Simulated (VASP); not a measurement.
# Zr (P6_3/mmc) in VASP: single point with PBEsol+D4

Aim: the single point of Zr with PBEsol+D4.

All numbers are computed with VASP 6.6.1; they aren't measurements. Logs are shortened: lines on timing, memory, paths and dates and some standing lists are left out, and cuts for length are marked.

## Step 1: The cell of the first run

It takes space group P6_3/mmc (No. 194, hexagonal). The conventional cell has a = 3.173 Å, b = 3.173 Å, c = 5.107 Å, α = 90.00°, β = 90.00°, γ = 120.00°. Within 4.1 Å of Zr (site symmetry -6m2) lie 12 Zr at 3.14 to 3.17 Å.

## Step 2: Single point, PBEsol+D4

Contents of INCAR:

```
SYSTEM = Zr
PREC     = Accurate       ! precision mode
ENCUT    = 500            ! plane-wave cutoff, eV
EDIFF    = 1E-6           ! SCF threshold, eV
ISMEAR   = 0              ! smearing method
SIGMA    = 0.1            ! smearing width, eV
LREAL    = .False.        ! projectors in reciprocal space
LASPH    = .True.         ! aspherical terms in the spheres
NELM     = 120            ! most SCF steps
ALGO     = Normal         ! electronic algorithm
ISIF     = 2              ! what is computed and relaxed
LWAVE    = .False.        ! write WAVECAR
LCHARG   = .True.         ! write CHGCAR
GGA      = PS             ! functional
IVDW     = 13             ! dispersion correction
LELF     = .True.         ! ELF
LVHAR    = .True.       
NBANDS   = 19             ! bands
GGA_COMPAT= .False.
```

Contents of KPOINTS:

```
Automatic mesh
0
Gamma
  15 15 8
  0 0 0
```

Contents of POSCAR:

```
Zr
1.0
    3.1732991041      0.0000000000      0.0000000000
   -1.5866495521      2.7481576380      0.0000000000
    0.0000000000      0.0000000000      5.1073712569
Zr
2
Direct
    0.3333333333      0.6666666667      0.2500000000
    0.6666666667      0.3333333333      0.7500000000
```

Potentials or basis: VASP PAW PBE potentials, release 64 (Zr_sv).

Run with:

```bash
> cat potpaw_PBE.64/Zr_sv/POTCAR > POTCAR
> mpirun -np 1 vasp_std > vasp.out
```

OUTCAR:

```text
SYSTEM = Zr
   PREC = Accurate
   ENCUT = 500
   EDIFF = 1E-6
   ISMEAR = 0
   LREAL = .False.
   LASPH = .True.
   NELM = 120
   ISIF = 2
   GGA = PS
   IVDW = 13

 ion  position               nearest neighbor table
   1  0.333  0.667  0.250-   2 3.14   2 3.14   2 3.14   2 3.14   2 3.14   2 3.14
   2  0.667  0.333  0.750-   1 3.14   1 3.14   1 3.14   1 3.14   1 3.14   1 3.14

  LATTYP: Found a hexagonal cell.
 ALAT       =     3.1732991041
 C/A-ratio  =     1.6094830929

  Lattice vectors:

 A1 = (   3.1732991041,   0.0000000000,   0.0000000000)
 A2 = (  -1.5866495521,   2.7481576380,   0.0000000000)
 A3 = (   0.0000000000,   0.0000000000,   5.1073712569)

Analysis of symmetry for initial positions (statically):
=====================================================================
 Subroutine PRICEL returns:
 Original cell was already a primitive cell.

 Routine SETGRP: Setting up the symmetry group for a
 hexagonal supercell.

 Subroutine GETGRP returns: Found 24 space group operations
 (whereof 12 operations were pure point group operations)
 out of a pool of 24 trial point group operations.

The static configuration has the point symmetry D_3d.
 The point group associated with its full space group is D_6h.

Analysis of symmetry for dynamics (positions and initial velocities):
=====================================================================
 Subroutine PRICEL returns:
 Original cell was already a primitive cell.

 Routine SETGRP: Setting up the symmetry group for a
 hexagonal supercell.

 Subroutine GETGRP returns: Found 24 space group operations
 (whereof 12 operations were pure point group operations)
 out of a pool of 24 trial point group operations.

The dynamic configuration has the point symmetry D_3d.
 The point group associated with its full space group is D_6h.

 Subroutine INISYM returns: Found 24 space group operations
 (whereof 12 operations are pure point group operations),
 and found     1 'primitive' translations

----------------------------------------------------------------------------------------

                                     Primitive cell

  volume of cell :      44.5400

  direct lattice vectors                    reciprocal lattice vectors
     3.173299104  0.000000000  0.000000000     0.315129450  0.181940073  0.000000000
    -1.586649552  2.748157638  0.000000000     0.000000000  0.363880145  0.000000000
     0.000000000  0.000000000  5.107371257     0.000000000  0.000000000  0.195795440

  length of vectors
     3.173299104  3.173299104  5.107371257     0.363880145  0.363880145  0.195795440

  position of ions in fractional coordinates (direct lattice)
     0.333333333  0.666666667  0.250000000
     0.666666667  0.333333333  0.750000000

  ion indices of the primitive-cell ions
   primitive index   ion index
                 1           1
                 2           2

----------------------------------------------------------------------------------------

 KPOINTS: Automatic mesh

Automatic generation of k-mesh.
 Grid dimensions read from file:
 generate k-points for:   15   15    8

 Generating k-lattice:

  Cartesian coordinates                     Fractional coordinates (reciprocal lattice)
     0.021008630  0.012129338  0.000000000     0.066666667 -0.000000000  0.000000000
     0.000000000  0.024258676  0.000000000     0.000000000  0.066666667  0.000000000
     0.000000000  0.000000000  0.024474430     0.000000000  0.000000000  0.125000000

  Length of vectors
     0.024258676  0.024258676  0.024474430

  Shift w.r.t. Gamma in fractional coordinates (k-lattice)
     0.000000000  0.000000000  0.000000000

 Subroutine IBZKPT returns following result:
 ===========================================

 Found    135 irreducible k-points:

 Following reciprocal coordinates:
            Coordinates               Weight
  0.000000  0.000000  0.000000      1.000000
  0.066667 -0.000000  0.000000      6.000000
  0.133333  0.000000  0.000000      6.000000
  0.200000  0.000000  0.000000      6.000000
  0.266667  0.000000  0.000000      6.000000
  0.333333 -0.000000  0.000000      6.000000
[... 16 lines left out ...]
  0.333333  0.200000  0.000000     12.000000
  0.400000  0.200000  0.000000      6.000000
 [... further k-points ...]
   k-points           NKPTS =    135   k-points in BZ     NKDIM =    135   number of bands    NBANDS=     19
   number of dos      NEDOS =    301   number of ions     NIONS =      2
   total plane-waves  NPLWV =  23040
   dimension x,y,z NGX =    24 NGY =   24 NGZ =   40
   dimension x,y,z NGXF=    48 NGYF=   48 NGZF=   80
   ions per type =               2
   NGX,Y,Z   is equivalent  to a cutoff of  12.57, 12.57, 13.02 a.u.
   NGXF,Y,Z  is equivalent  to a cutoff of  25.15, 25.15, 26.04 a.u.
 SYSTEM =  Zr
   PREC   = accura    normal or accurate (medium, high low for compatibility)
   ISTART =      0    job   : 0-new  1-cont  2-samecut
   ICHARG =      2    charge: 1-file 2-atom 10-const
   ISPIN  =      1    spin polarized calculation?
   LNONCOLLINEAR =      F non collinear calculations
   LSORBIT =      F    spin-orbit coupling
   LASPH  =      T    aspherical Exc in radial PAW
   ENCUT  =  500.0 eV  36.75 Ry    6.06 a.u.   5.79  5.79  9.31*2*pi/ulx,y,z
   NELM   =    120;   NELMIN=  2; NELMDL= -5     # of ELM steps
   EDIFF  = 0.1E-05   stopping-criterion for ELM
   LREAL  =      F    real-space projection
   EDIFFG = 0.1E-04   stopping-criterion for IOM
   NSW    =      0    number of steps for IOM
   IBRION =     -1    ionic relax: 0-MD 1-quasi-New 2-CG
   NFREE  =      0    steps in history (QN), initial steepest desc. (CG)
   ISIF   =      2    stress and relaxation
   ISYM   =      2    0-nonsym 1-usesym 2-fastsym
   POTIM  = 0.5000    time-step for ionic-motion
   TEBEG  =    0.0;   TEEND  =   0.0 temperature during run
   PSTRESS=    0.0 pullay stress
   NELECT =      24.0000    total number of electrons
   NUPDOWN=      -1.0000    fix difference up-down
   EMIN   =  10.00;   EMAX   =-10.00  energy-range for DOS
   EFERMI =   0.00;   METHOD = LEGACY
   ISMEAR =     0;   SIGMA  =   0.10  broadening in eV -4-tet -1-fermi 0-gaus
   EFERMI_NEDOS =   21; number of points for ismear=-14 and -15
   IALGO  =     38    algorithm
   IMIX   =      4    mixing-type and parameters
     AMIX     =   0.40;   BMIX     =  1.00
     AMIX_MAG =   1.60;   BMIX_MAG =  1.00
  volume/ion in A,a.u.               =      22.27       150.29
  Fermi-wavevector in a.u.,A,eV,Ry     =   1.332177  2.517449 24.146194  1.774695
  Thomas-Fermi vector in A             =   2.461132
   LORBIT       =      0    0 simple, 1 ext, 2 COOP (PROOUT), +10 PAW based schemes
   GGA     = PS    functional components
   LHFCALC =     F    Hartree Fock is set to
   AEXX    =    0.0000 exact exchange contribution
   IVDW    =    13    specifies the selected vdW correction
   LEPSILON=     F    determine dielectric tensor
   LRPA    =     F    only Hartree local field effects (RPA)
 non-spin polarized calculation
 Gauss-broadening in eV      SIGMA  =   0.10
  energy-cutoff  :      500.00
  volume of cell :       44.54
 maximum number of plane-waves:      1152
 NGX is ok and might be reduce to    24

 number of electron      24.0000000 magnetization

 Free energy of the ion-electron system (eV)
  ---------------------------------------------------
  ext. energy  EPLUGINS =         0.00000000
  ---------------------------------------------------
  free energy    TOTEN  =       -18.16628053 eV

  energy without entropy =      -18.15603715  energy(sigma->0) =      -18.16115884

 E-fermi :   9.3832     XC(G=0): -11.4069

 val. band max:        9.3810066414   @ k =   0.2000   0.1333   0.3750
 cond. band min:       9.3938417279   @ k =   0.3333   0.3333   0.5000
 fundamental gap:      0.0128350865
 Fermi energy:         9.3832437747

 k-point     1 :       0.0000    0.0000    0.0000
  band No.  band energies     occupation
      1     -39.2826      2.00000
      2     -39.1022      2.00000
      3     -17.9085      2.00000
      4     -16.8995      2.00000
      5     -16.8995      2.00000
      6     -16.7604      2.00000
[... 11 lines left out ...]
     18      11.6570      0.00000
     19      14.0385      0.00000

 k-point     2 :       0.0667   -0.0000    0.0000
  band No.  band energies     occupation
      1     -39.2763      2.00000
      2     -39.0994      2.00000
      3     -17.8927      2.00000
      4     -16.9362      2.00000
      5     -16.9113      2.00000
      6     -16.7829      2.00000
[... 11 lines left out ...]
     18      11.5373      0.00000
     19      14.1272      0.00000

 k-point     3 :       0.1333    0.0000    0.0000
  band No.  band energies     occupation
      1     -39.2584      2.00000
      2     -39.0916      2.00000
      3     -17.8467      2.00000
      4     -17.0399      2.00000
      5     -16.9439      2.00000
      6     -16.8884      2.00000
[... 11 lines left out ...]
     18      11.4225      0.00000
     19      14.3299      0.00000

 k-point     4 :       0.2000    0.0000    0.0000
  band No.  band energies     occupation
      1     -39.2312      2.00000
      2     -39.0807      2.00000
      3     -17.7745      2.00000
      4     -17.1920      2.00000
      5     -17.0384      2.00000
      6     -16.9899      2.00000
[... 407 lines left out ...]
     18      14.4563      0.00000
     19      15.2411      0.00000

 k-point    23 :       0.3333    0.2000    0.0000
  band No.  band energies     occupation
      1     -39.1057      2.00000
      2     -39.0571      2.00000
      3     -17.6224      2.00000
      4     -17.4646      2.00000
      5     -17.3716      2.00000
      6     -17.2669      2.00000
[... 11 lines left out ...]
     18      14.4276      0.00000
     19      15.9820      0.00000

 k-point    24 :       0.4000    0.2000    0.0000
  band No.  band energies     occupation
      1     -39.0959      2.00000
      2     -39.0593      2.00000
      3     -17.6476      2.00000
      4     -17.4598      2.00000
      5     -17.3292      2.00000
      6     -17.3021      2.00000
[... 11 lines left out ...]
     18      14.4169      0.00000
     19      16.1832      0.00000

 [... further k-points ...]

------------------------ aborting loop because EDIFF is reached ----------------------------------------

  DFT-D4 for vdW energy calculation

  Edisp (eV):   -0.25062

  FORCE on cell =-STRESS in cart. coord.  units (eV):
  Direction    XX          YY          ZZ          XY          YZ          ZX
  --------------------------------------------------------------------------------------
  -------------------------------------------------------------------------------------
  Total       0.01195     0.01195     0.01144    -0.00000     0.00000     0.00000
  in kB       0.42969     0.42969     0.41169    -0.00000     0.00000     0.00000
  external pressure =        0.42 kB  Pullay stress =        0.00 kB

 VOLUME and BASIS-vectors are now :
 -----------------------------------------------------------------------------
  energy-cutoff  :      500.00
  volume of cell :       44.54
      direct lattice vectors                 reciprocal lattice vectors
     3.173299104  0.000000000  0.000000000     0.315129450  0.181940073  0.000000000
    -1.586649552  2.748157638  0.000000000     0.000000000  0.363880145  0.000000000
     0.000000000  0.000000000  5.107371257     0.000000000  0.000000000  0.195795440

 POSITION                                       TOTAL-FORCE (eV/Angst)
 -----------------------------------------------------------------------------------
     -0.00000      1.83211      1.27684        -0.000000     -0.000000      0.000000
      1.58665      0.91605      3.83053         0.000000      0.000000      0.000000
 -----------------------------------------------------------------------------------
    total drift:                                0.000000     -0.000000      0.000000

  FREE ENERGIE OF THE ION-ELECTRON SYSTEM (eV)
  ---------------------------------------------------
  free  energy   TOTEN  =       -18.4169041646 eV

  energy  without entropy=      -18.4066607867  energy(sigma->0) =      -18.41178248
```

Wall time 55 s (1 thread of Intel Xeon 8481C, shared host); peak memory 0.22 GiB.

Results:

| Quantity | Value |
| --- | --- |
| Free energy | -18.4169 eV |
| Pressure | 0.0 GPa |
| Band gap on the k mesh | zero (bands 12 and 13 overlap by 1.33 eV) |
| Dispersion energy per atom | -0.125 eV |

Caveat: the PAW data sets were made with another functional, which shifts forces and pressure a little.
